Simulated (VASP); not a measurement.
Wanted: the native input for a VASP 6.6.1 run.

```yaml
Task: single point
Functional: PBE
Potentials_or_basis: VASP PAW PBE potentials, release 64 (Al)
Cutoff: 500 eV
k_mesh: 7 × 7 × 10
Occupations: fermi-dirac, width 0.05 eV
Spin: no spin polarisation
Dipole_correction: no
Further_INCAR_settings: ALGO = Normal; EDIFF = 1e-06; NBANDS = 10
```

The structure of Al lies in POSCAR:

```
Al
1.0
    4.5768416722      0.0000000000      0.0000000000
   -2.2884258692      3.9636574487      0.0000000000
    0.0000000000      0.0000000000      2.7721684785
Al
2
Direct
    0.3333300000      0.6666700000      0.5000000000
    0.6666700000      0.3333300000      0.5000000000
```

This isn't the form of Al at room conditions, which is fcc.

The input as run:

INCAR

```
  PREC = Accurate
  ENCUT = 500
  EDIFF = 1E-6
  ISMEAR = -1
  SIGMA = 0.05
  LREAL = False
  LASPH = True
  NELM = 120
  ALGO = Normal
  ISIF = 2
  LWAVE = False
  LCHARG = False
  GGA = PE
  NBANDS = 10
  GGA_COMPAT = False
```

KPOINTS

```
regular mesh
0
Gamma
  7 7 10
```

Potentials or basis: VASP PAW PBE potentials, release 64 (Al).

Launch:

```console
$ cat potpaw_PBE.64/Al/POTCAR > POTCAR
$ mpirun -np 1 vasp_std > vasp.out
```

It gave:

- Pressure: -0.9 GPa
- Band gap on the k mesh: zero (bands 3 and 4 overlap by 3.26 eV)

It took 16 s on 1 thread of Intel Xeon 8481C, with other jobs on the host, peak memory 0.18 GiB.
